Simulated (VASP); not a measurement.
# Ni (Fm-3m) in VASP: notebook, part 2 of 3

VASP 6.6.1.

### 3 Single point, BLYP

This run uses another cell than the first one: it holds 1 atom, not 2.

INCAR reads:

```
SYSTEM = Ni
AGGAC = 1.0
AGGAX = 1.0
ALDAC = 0.0
ALDAX = 1.0
ALGO = Normal
EDIFF = 1E-6
ENCUT = 520
GGA = B5
ISIF = 2
ISMEAR = -1
LASPH = .TRUE.
LCHARG = .TRUE.
LELF = .TRUE.
LREAL = .FALSE.
LVHAR = .TRUE.
LWAVE = .FALSE.
NBANDS = 11
NELM = 100
PREC = Accurate
SIGMA = 0.1
```

KPOINTS reads:

```
k-points
0
G
  15 15 15
  0 0 0
```

POSCAR reads:

```
Ni
1.0
    0.0000000000      1.7865802179      1.7865802179
    1.7865802179      0.0000000000      1.7865802179
    1.7865802179      1.7865802179      0.0000000000
Ni
1
Direct
    0.0000000000      0.0000000000      0.0000000000
```

Potentials or basis: VASP PAW PBE potentials, release 64 (Ni).

The run is started by

```sh
$ cat potpaw_PBE.64/Ni/POTCAR > POTCAR
$ mpirun -np 1 vasp_std > vasp.out
```

OUTCAR:

```text
SYSTEM = Ni
   EDIFF = 1E-6
   ENCUT = 520
   GGA = B5
   ISIF = 2
   ISMEAR = -1
   LASPH = .TRUE.
   LREAL = .FALSE.
   NELM = 100
   PREC = Accurate

 ion  position               nearest neighbor table
   1  0.000  0.000  0.000-

  LATTYP: Found a face centered cubic cell.
 ALAT       =     3.5731604358

  Lattice vectors:

 A1 = (   0.0000000000,   1.7865802179,   1.7865802179)
 A2 = (   1.7865802179,   0.0000000000,   1.7865802179)
 A3 = (   1.7865802179,   1.7865802179,   0.0000000000)

Analysis of symmetry for initial positions (statically):
=====================================================================
 Subroutine PRICEL returns:
 Original cell was already a primitive cell.

 Routine SETGRP: Setting up the symmetry group for a
 face centered cubic supercell.

 Subroutine GETGRP returns: Found 48 space group operations
 (whereof 48 operations were pure point group operations)
 out of a pool of 48 trial point group operations.

The static configuration has the point symmetry O_h .

Analysis of symmetry for dynamics (positions and initial velocities):
=====================================================================
 Subroutine PRICEL returns:
 Original cell was already a primitive cell.
[... 159 lines left out ...]
 fundamental gap:      0.0131516653
 Fermi energy:         9.0178612161

 k-point     1 :       0.0000    0.0000    0.0000
  band No.  band energies     occupation
      1       0.6303      2.00000
      2       7.2560      2.00000
      3       7.2560      2.00000
      4       7.2560      2.00000
      5       8.2617      1.99896
      6       8.2617      1.99896
      7      32.8000      0.00000
      8      36.0559      0.00000
      9      36.0559      0.00000
     10      36.0559      0.00000
     11      39.0183      0.00000
[... 309 lines left out ...]
 k-point    24 :       0.2000    0.1333    0.0000
  band No.  band energies     occupation
      1       2.0873      2.00000
      2       6.8103      2.00000
      3       7.5825      2.00000
      4       7.6182      2.00000
      5       7.9471      1.99996
      6       8.4329      1.99425
      7      28.5072      0.00000
      8      30.8416      0.00000
      9      31.6645      0.00000
     10      33.8264      0.00000
     11      37.2993      0.00000

 [... further k-points ...]
[... 5 lines left out ...]
  --------------------------------------------------------------------------------------
  -------------------------------------------------------------------------------------
  Total        0.0181720      0.0181720      0.0181720     -0.0000000      0.0000000     -0.0000000
  in kB        2.5527886      2.5527886      2.5527886     -0.0000000      0.0000000     -0.0000000
  external PRESSURE =       2.5527886 kB  Pullay stress =       0.0000000 kB

 VOLUME and BASIS-vectors are now :
 -----------------------------------------------------------------------------
  energy-cutoff  :      520.00
  volume of cell :       11.41
      direct lattice vectors                 reciprocal lattice vectors
     0.000000000  1.786580218  1.786580218    -0.279864288  0.279864288  0.279864288
     1.786580218  0.000000000  1.786580218     0.279864288 -0.279864288  0.279864288
     1.786580218  1.786580218  0.000000000     0.279864288  0.279864288 -0.279864288

 POSITION                                       TOTAL-FORCE (eV/Angst)
 -----------------------------------------------------------------------------------
      0.00000      0.00000      0.00000        -0.000000      0.000000      0.000000
 -----------------------------------------------------------------------------------
    total drift:                                0.000000     -0.000000      0.000000

  FREE ENERGIE OF THE ION-ELECTRON SYSTEM (eV)
  ---------------------------------------------------
  free  energy   TOTEN  =        -4.6061074660 eV

  energy  without entropy=       -4.5182830447  energy(sigma->0) =       -4.56219526
```

OSZICAR:

```text
N       E                     dE             d eps       ncg     rms          rms(c)
DAV:   1     0.302709600833E+02    0.30271E+02   -0.49269E+03  2742   0.122E+03
DAV:   2    -0.451576395286E+01   -0.34787E+02   -0.33001E+02  2742   0.170E+02
DAV:   3    -0.549707927883E+01   -0.98132E+00   -0.96979E+00  2986   0.335E+01
DAV:   4    -0.550543276549E+01   -0.83535E-02   -0.83503E-02  2980   0.275E+00
DAV:   5    -0.550560228556E+01   -0.16952E-03   -0.16952E-03  3046   0.375E-01    0.874E+00
DAV:   6    -0.498533542477E+01    0.52027E+00   -0.14492E+01  3171   0.523E+01    0.575E+00
DAV:   7    -0.462097933947E+01    0.36436E+00   -0.28231E+00  3147   0.215E+01    0.139E+00
DAV:   8    -0.460787850967E+01    0.13101E-01   -0.15112E-02  3525   0.111E+00    0.430E-01
DAV:   9    -0.460609162100E+01    0.17869E-02   -0.27203E-03  3827   0.378E-01    0.668E-02
DAV:  10    -0.460611008786E+01   -0.18467E-04   -0.21276E-05  2803   0.495E-02    0.246E-02
DAV:  11    -0.460610754222E+01    0.25456E-05   -0.15713E-06  2171   0.150E-02    0.318E-03
DAV:  12    -0.460610746596E+01    0.76256E-07   -0.12508E-07  1452   0.333E-03
   1 F= -.46061075E+01 E0= -.45621953E+01  d E =-.878244E-01
```

stdout:

```text
POSCAR found type information on POSCAR Ni
 POSCAR found :  1 types and       1 ions
 scaLAPACK will be used
 -----------------------------------------------------------------------------
|                                                                             |
|                                                                             |
|     You enforced a specific xc type in the INCAR file but a different       |
|     I HOPE YOU KNOW WHAT YOU ARE DOING!                                     |
|                                                                             |
 -----------------------------------------------------------------------------

 LDA part: xc-table for (Slater(with rela. corr.)+VWN5), standard interpolation
 POSCAR, INCAR and KPOINTS ok, starting setup
 FFT: planning ... GRIDC
 FFT: planning ... GRID_SOFT
 FFT: planning ... GRID
 WAVECAR not read
 entering main loop
```

Run time: 22 s. Hardware: 1 thread of Intel Xeon Platinum 8259CL at 2.50GHz (Skylake/Cascade Lake), shared host; peak memory 0.13 GiB.

Results:

| Item | Value |
| --- | --- |
| Free energy | -4.6061 eV |
| Pressure | 0.3 GPa |
| Band gap on the k mesh | zero (bands 5 and 6 overlap by 0.91 eV) |

Levels at points of the mesh, in eV from the Fermi level:
| k point | band 2 | band 3 | band 4 | band 5 | band 6 | band 7 | band 8 | band 9 |
| --- | --- | --- | --- | --- | --- | --- | --- | --- |
| (0.00, 0.00, 0.00) | -1.76 | -1.76 | -1.76 | -0.76 | -0.76 | 23.78 | 27.04 | 27.04 |

Caveat: the PAW data sets were made with another functional, which shifts forces and pressure a little; the run has no spin polarisation. Spin polarisation is off, so any magnetic state and its effect on volume and gap are missing.

### 4 Relaxation of cell and atoms, BLYP

This run uses another cell than the first one: it holds 1 atom, not 2.

INCAR reads:

```
AGGAC    = 1.0          
AGGAX    = 1.0          
ALDAC    = 0.0          
ALDAX    = 1.0          
ALGO     = Normal         # electronic algorithm
EDIFF    = 1E-6           # SCF threshold, eV
EDIFFG   = -0.01          # ionic threshold
ENCUT    = 600            # plane-wave cutoff, eV
GGA      = B5             # functional
IBRION   = 2              # ionic algorithm
ISIF     = 3              # what is computed and relaxed
ISMEAR   = -1             # smearing method
LASPH    = True           # aspherical terms in the spheres
LCHARG   = False          # write CHGCAR
LREAL    = False          # projectors in reciprocal space
LWAVE    = False          # write WAVECAR
NELM     = 100            # most SCF steps
NSW      = 80             # ionic steps
PREC     = Accurate       # precision mode
SIGMA    = 0.1            # smearing width, eV
```

KPOINTS reads:

```
k-points
0
Gamma
  15 15 15
```

POSCAR reads:

```
Ni
1.0
    0.0000000000      1.7619400000      1.7619400000
    1.7619400000      0.0000000000      1.7619400000
    1.7619400000      1.7619400000      0.0000000000
Ni
1
Direct
    0.0000000000      0.0000000000      0.0000000000
```

Potentials or basis: VASP PAW PBE potentials, release 64 (Ni).

The run is started by

```sh
$ cat potpaw_PBE.64/Ni/POTCAR > POTCAR
$ mpirun -np 1 vasp_std > vasp.out
```

OUTCAR:

```text
EDIFF = 1E-6
   EDIFFG = -0.01
   ENCUT = 600
   GGA = B5
   IBRION = 2
   ISIF = 3
   ISMEAR = -1
   LASPH = True
   LREAL = False
   NELM = 100
   NSW = 80
   PREC = Accurate

 ion  position               nearest neighbor table
   1  0.000  0.000  0.000-

  LATTYP: Found a face centered cubic cell.
 ALAT       =     3.5238800000

  Lattice vectors:

 A1 = (   0.0000000000,   1.7619400000,   1.7619400000)
 A2 = (   1.7619400000,   0.0000000000,   1.7619400000)
 A3 = (   1.7619400000,   1.7619400000,   0.0000000000)

Analysis of symmetry for initial positions (statically):
=====================================================================
 Subroutine PRICEL returns:
 Original cell was already a primitive cell.

 Routine SETGRP: Setting up the symmetry group for a
[... 245 lines left out ...]

 E-fermi :   9.0052     XC(G=0): -12.3849

 val. band max:        8.9933200981   @ k =   0.4667   0.2000   0.0000
 cond. band min:       9.0064714360   @ k =  -0.3333   0.4000   0.2000
 fundamental gap:      0.0131513380
 Fermi energy:         9.0051803275

 k-point     1 :       0.0000    0.0000    0.0000
  band No.  band energies     occupation
      1       0.6239      2.00000
      2       7.2457      2.00000
      3       7.2457      2.00000
      4       7.2457      2.00000
      5       8.2500      1.99895
      6       8.2500      1.99895
      7      32.7795      0.00000
      8      36.0287      0.00000
      9      36.0287      0.00000
[... 265 lines left out ...]
 k-point    24 :       0.2000    0.1333    0.0000
  band No.  band energies     occupation
      1       2.0800      2.00000
      2       6.8006      2.00000
      3       7.5717      2.00000
      4       7.6073      2.00000
      5       7.9358      1.99995
      6       8.4210      1.99421
      7      28.4836      0.00000
      8      30.8159      0.00000
      9      31.6416      0.00000

 [... further k-points ...]
[... 5 lines left out ...]
  --------------------------------------------------------------------------------------
  -------------------------------------------------------------------------------------
  Total       -0.0032844     -0.0032844     -0.0032844     -0.0000000      0.0000000     -0.0000000
  in kB       -0.4609728     -0.4609728     -0.4609728     -0.0000000      0.0000000     -0.0000000
  external PRESSURE =      -0.4609728 kB  Pullay stress =       0.0000000 kB
[... 16 lines left out ...]
  FREE ENERGIE OF THE ION-ELECTRON SYSTEM (eV)
  ---------------------------------------------------
  free  energy   TOTEN  =        -4.6061249545 eV

  energy  without entropy=       -4.5182359195  energy(sigma->0) =       -4.56218044

 reached required accuracy - stopping structural energy minimisation
```

CONTCAR:

```text
Ni
   1.00000000000000
     0.0000000000000000    1.7871148643860848    1.7871148643860848
     1.7871148643860848   -0.0000000000000000    1.7871148643860848
     1.7871148643860848    1.7871148643860848   -0.0000000000000000
  Ni
     1
Direct
     0.0000000000000000    0.0000000000000000    0.0000000000000000

  0.00000000E+00  0.00000000E+00  0.00000000E+00
```

Run time: 62 s. Hardware: 1 thread of Intel Xeon Platinum 8259CL at 2.50GHz (Skylake/Cascade Lake), shared host; peak memory 0.14 GiB.

What came out:

```yaml
Free_energy: -4.6061 eV
Relaxed_volume: 11.42 Å³/atom
Relaxed_cell: a = 2.527 Å, b = 2.527 Å, c = 2.527 Å, α = 60.00°, β = 60.00°, γ = 60.00°
Space_group_after_relaxing_to_0.1_Å: Fm-3m (No. 225)
Energy_gained_by_relaxing: 11.2 meV/atom
Ionic_steps: 3
Pressure_after_relaxing: 0.0 GPa
Band_gap_on_the_k_mesh: zero (bands 5 and 6 overlap by 0.91 eV)
```

Step by step:
| step | energy change (eV) | largest force (eV/Å) | pressure (GPa) | volume (Å³) |
| --- | --- | --- | --- | --- |
| 1 | 0.0000 | 0.0000 | 7.95 | 10.94 |
| 2 | -0.0041 | 0.0000 | -5.42 | 11.82 |
| 3 | -0.0112 | 0.0000 | -0.05 | 11.42 |

Final structure:
```
CELL_PARAMETERS angstrom
0.00000 1.78711 1.78711
1.78711 0.00000 1.78711
1.78711 1.78711 0.00000
ATOMIC_POSITIONS crystal
Ni 0.00000 0.00000 0.00000
```

Caveat: the PAW data sets were made with another functional, which shifts forces and pressure a little; the run has no spin polarisation. BLYP gives volumes clearly too large for solids.

### 5 Single point, BLYP

This run uses another cell than the first one: it holds 1 atom, not 2.

INCAR reads:

```
PREC     = Accurate       # precision mode
ENCUT    = 520            # plane-wave cutoff, eV
EDIFF    = 1E-6           # SCF threshold, eV
ISMEAR   = -1             # smearing method
SIGMA    = 0.1            # smearing width, eV
LREAL    = False          # projectors in reciprocal space
LASPH    = True           # aspherical terms in the spheres
NELM     = 100            # most SCF steps
ALGO     = Normal         # electronic algorithm
ISIF     = 2              # what is computed and relaxed
LWAVE    = False          # write WAVECAR
LCHARG   = True           # write CHGCAR
GGA      = B5             # functional
ALDAX    = 1.0          
AGGAX    = 1.0          
AGGAC    = 1.0          
ALDAC    = 0.0          
LELF     = True           # ELF
LVHAR    = True         
NBANDS   = 11             # bands
```

KPOINTS reads:

```
Automatic mesh
0
Gamma
  25 25 25
```

POSCAR reads:

```
Ni
1.0
    0.0000000000      1.7865802179      1.7865802179
    1.7865802179      0.0000000000      1.7865802179
    1.7865802179      1.7865802179      0.0000000000
Ni
1
Direct
    0.0000000000      0.0000000000      0.0000000000
```

The run is started by

```sh
$ cat potpaw_PBE.64/Ni/POTCAR > POTCAR
$ mpirun -np 1 vasp_std > vasp.out
```

Run time: 56 s. Hardware: 1 thread of Intel Xeon Platinum 8259CL at 2.50GHz (Skylake/Cascade Lake), shared host; peak memory 0.17 GiB.

Results (log left out):

- Free energy: -4.6057 eV
- Pressure: 0.3 GPa
- Band gap on the k mesh: zero (bands 5 and 6 overlap by 0.92 eV)

Levels at points of the mesh, in eV from the Fermi level:
| k point | band 1 | band 2 | band 3 | band 4 | band 5 | band 6 | band 7 | band 8 | band 9 | band 10 |
| --- | --- | --- | --- | --- | --- | --- | --- | --- | --- | --- |
| (0.00, 0.00, 0.00) | -8.38 | -1.76 | -1.76 | -1.76 | -0.75 | -0.75 | 23.79 | 27.04 | 27.04 | 27.04 |

Caveat: the PAW data sets were made with another functional, which shifts forces and pressure a little; the run has no spin polarisation.

(Part 2 of 3 ends here.)
